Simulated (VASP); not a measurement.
HgS:

```
Hg S
1.0
     4.09699    0.00000    0.00000
    -2.04849    3.54809    0.00000
     0.00000    0.00000    9.31283
Hg S
3 3
Cartesian
  2.9093 0.0000 6.2086
  -1.4547 2.5196 3.1043
  0.5938 1.0285 0.0000
  2.0477 0.0000 1.5521
  -1.0239 1.7734 7.7607
  1.0246 1.7747 4.6564
```

This cell differs from its parent crystal: volume scaled by 0.970.

- Program: VASP 6.6.1
- Task: relaxation of the atoms
- Functional: PBEsol
- Potentials or basis: VASP PAW PBE potentials, release 64 (Hg, S)
- Cutoff: 450 eV
- k mesh: 6 × 6 × 2
- Occupations: gaussian, width 0.01 eV
- Spin: no spin polarisation

At the start: pressure 2.9 GPa; volume 22.56 Å³/atom.

Question: Where does the relaxation end?

Answer: Over 11 steps the energy falls by 5.5 meV/atom; space group P3_221 (No. 154, to 0.05 Å).

The path:
```csv
step,energy change (eV),largest force (eV/Å),pressure (GPa)
1,0.0000,0.3461,2.88
2,-0.0143,0.2161,2.35
3,-0.0244,0.0880,1.39
4,-0.0244,0.0869,1.42
5,-0.0259,0.0786,1.38
6,-0.0293,0.0544,1.26
7,-0.0326,0.0072,1.04
8,-0.0327,0.0054,1.00
9,-0.0327,0.0057,0.99
10,-0.0327,0.0023,0.96
11,-0.0327,0.0012,0.97
```

Final structure:
```
CELL_PARAMETERS angstrom
4.09699 0.00000 0.00000
-2.04849 3.54809 0.00000
0.00000 0.00000 9.31283
ATOMIC_POSITIONS crystal
Hg 0.69269 0.00000 0.66667
Hg 0.00000 0.69269 0.33333
Hg 0.30731 0.30731 0.00000
S 0.51411 0.00000 0.16667
S 0.00000 0.51411 0.83333
S 0.48589 0.48589 0.50000
```

Caveat: the cell differs from its parent crystal (volume scaled by 0.970); the PAW data sets were made with another functional, which shifts forces and pressure a little.

The PBEsol relaxation behind this (6 atoms in its input) needed 4.5 min of wall time on one MPI rank of Intel Xeon Platinum 8259CL (Skylake/Cascade Lake). Command: `mpirun -np 1 vasp_std > vasp.out`. The host was shared with other jobs.
